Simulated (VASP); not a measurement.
A run of VASP 6.6.1 is set up as follows.

Contents of INCAR:

```
PREC     = Accurate       # precision mode
ENCUT    = 600            # plane-wave cutoff, eV
EDIFF    = 1E-8           # SCF threshold, eV
ISMEAR   = -1             # smearing method
SIGMA    = 0.05           # smearing width, eV
LREAL    = F              # projectors in reciprocal space
LASPH    = T              # aspherical terms in the spheres
NELM     = 150            # most SCF steps
ALGO     = Normal         # electronic algorithm
ISIF     = 3              # what is computed and relaxed
LWAVE    = F              # write WAVECAR
LCHARG   = F              # write CHGCAR
ISPIN    = 2              # spin polarisation
MAGMOM   = 3 0            # initial moments
LORBIT   = 11             # projections on sites
LMAXMIX  = 4              # l up to which the mixer works
GGA      = PS             # functional
NBANDS   = 18             # bands
IBRION   = 6              # ionic algorithm
NFREE    = 2            
POTIM    = 0.015          # step
NSW      = 1              # ionic steps
```

Contents of KPOINTS:

```
regular mesh
0
Gamma
  10 10 10
```

Contents of POSCAR:

```
FeO
1.0
   -1.6021034130      1.6021034130      2.0833922500
    1.6021034130     -1.6021034130      2.0833922500
    1.6021034130      1.6021034130     -2.0833922500
Fe O
1 1
Direct
    0.0000000000      0.0000000000      0.0000000000
    0.5000000000      0.5000000000      0.0000000000
```

Potentials or basis: VASP PAW PBE potentials, release 64 (Fe, O).

Run with:

```console
$ cat potpaw_PBE.64/Fe/POTCAR potpaw_PBE.64/O/POTCAR > POTCAR
$ mpirun -np 1 vasp_std > vasp.out
```

Estimate the Voigt bulk modulus.

129 GPa.

Estimate the highest phonon frequency at Γ, LO-TO splitting left out.

329 cm⁻¹.

What does it give for the site moments?

Fe +3.61; O +0.30 μB.

Predict the net moment.

4.00 μB per cell.

Clamped-ion elastic tensor (GPa):
```
104  69 138   0   0   0
 69 104 138   0   0   0
138 138 258   0   0   0
  0   0   0  45   0   0
  0   0   0   0  45   0
  0   0   0   0   0  13
```

On the elastic constants: the pressures along x, y and z are −17.5, −17.5 and −13.5 GPa, from OUTCAR's first "in kB" line. With IBRION = 6, VASP's tables follow a convention in which the nine constants of the upper-left block (C11, C12, …, C33) lack the cell's pressure, while stability, moduli and sound speeds follow from the slopes of stress against strain, which include it. So each of those nine had the mean of the pressures along its two axes added, and the others, such as C44, are unchanged. For a stress that isn't hydrostatic this is approximate, and the constants may still be off by about 4 GPa. That makes C11 104 GPa in place of 121, and the Voigt bulk modulus 129 GPa in place of 145.

Caveat: the cell is under stress, which shifts elastic constants; some modes are imaginary; the PAW data sets were made with another functional, which shifts forces and pressure a little; a cell with one magnetic atom can't hold antiferromagnetic order, which such compounds often take.

Time and hardware: the PBEsol elastic-constant run behind this (2 atoms in its input) took 65 min of wall time on one MPI rank of virtual AMD Turin. The host was shared with other jobs.
